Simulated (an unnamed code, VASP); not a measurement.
# Ga2GeSe2: VASP beside the unnamed code

File INCAR:

```
ALGO     = Normal         # electronic algorithm
EDIFF    = 1E-7           # SCF threshold, eV
EDIFFG   = -0.04          # ionic threshold
ENCUT    = 600            # plane-wave cutoff, eV
GGA      = PE             # functional
IBRION   = 2              # ionic algorithm
ISIF     = 3              # what is computed and relaxed
ISMEAR   = 0              # smearing method
LASPH    = True           # aspherical terms in the spheres
LCHARG   = False          # write CHGCAR
LREAL    = False          # projectors in reciprocal space
LWAVE    = False          # write WAVECAR
NELM     = 100            # most SCF steps
NSW      = 90             # ionic steps
PREC     = Accurate       # precision mode
SIGMA    = 0.1            # smearing width, eV
```

KPOINTS

```
k-points
0
Gamma
  6 6 2
```

Contents of POSCAR:

```
Ga2GeSe2
1.0
    4.3829737600      0.0000000000      0.0000000000
   -2.1914868800      3.7957666200      0.0000000000
    0.0000000000      0.0000000000      7.6135194200
Ga Ge Se
2 1 2
Direct
    0.3333333300      0.6666666700      0.2684000100
    0.6666666700      0.3333333300      0.7315999900
    0.0000000000      0.0000000000      0.0000000000
    0.3333333300      0.6666666700      0.6383000000
    0.6666666700      0.3333333300      0.3617000000
```

Input for the unnamed code:

```yaml
crystal:
  lattice:
    - [4.38297376, 0.0, 0.0]
    - [-2.19148688, 3.79576662, 0.0]
    - [0.0, 0.0, 7.61351942]
  atoms:
    - { symbol: Ga, position: [0.33333333, 0.66666667, 0.26840001] }
    - { symbol: Ga, position: [0.66666667, 0.33333333, 0.73159999] }
    - { symbol: Ge, position: [0.0, 0.0, 0.0] }
    - { symbol: Se, position: [0.33333333, 0.66666667, 0.6383] }
    - { symbol: Se, position: [0.66666667, 0.33333333, 0.3617] }
basis:
  ecutwfc: 420
kpoints:
  mp_grid: { grid: [6, 6, 2] }
hamiltonian:
  xc: pbe
scf:
  occupations: { method: gaussian, width: 0.1 }
  lower_state_search: "off"
output:
  forces: true
  stress: true
  eigenvalues: true
relax:
  adjacent_minimum: "off"
  f_tol: 0.04
  max_steps: 70
  cell: { stress_tol: 0.4 }
```

Change from the starting cell: species swapped into the EuAl2Ge2 type (P-3m1, No. 164).

Alike in both runs: task relaxation of cell and atoms; functional PBE; k mesh 6 × 6 × 2; occupations gaussian, width 0.1 eV; no spin polarisation.

|  | VASP | unnamed code |
| --- | --- | --- |
| version | VASP 6.6.1 | unnamed code |
| potentials or method | VASP PAW PBE potentials, release 64 (Ga_d, Ge_d, Se) | scalar-relativistic, plane waves, PAW |
| plane-wave cutoff (eV) | 600 | 420 |
| valence electrons in the cell | 52 | 72 |

|  | VASP | unnamed code | unnamed code less VASP |
| --- | --- | --- | --- |
| gap on the k mesh at the Fermi level, each at its own relaxed structure (eV) | none | none | - |
| relaxed volume (Å³/atom) | 23.07 | 23.51 | +0.435 |
| relaxed length of the cell vector where the two differ most in proportion (Å) | 9.765 | 9.929 | +0.1632 |

A gap of «none» marks a metal or a gap that the smearing closes. VASP's potentials hold 52 valence electrons a cell and the unnamed code's 72, so a difference there can come from the potentials and not from the codes.

The k mesh is coarse, so the values compare programs but aren't converged.

Run times:

|  | VASP | unnamed code |
| --- | --- | --- |
| wall time | not given | 231 s |
| run on | 1 core | 1 thread |
| processor | Intel Xeon 8259CL | Intel Xeon at 2.5 GHz (Skylake/Cascade Lake) |
| launch command | `mpirun -np 1 vasp_std > vasp.out` | `dft run input.yaml --threads 1 --pin off --max-ram 2560MiB --backend cpu --events-out ev --progress --plain --runs-dir out` |

Each run was timed once on a shared host, so it is rough. The unnamed code's time covers its whole relaxation, of 18 steps. The unnamed code was a development build. These times show the scale of the cost.
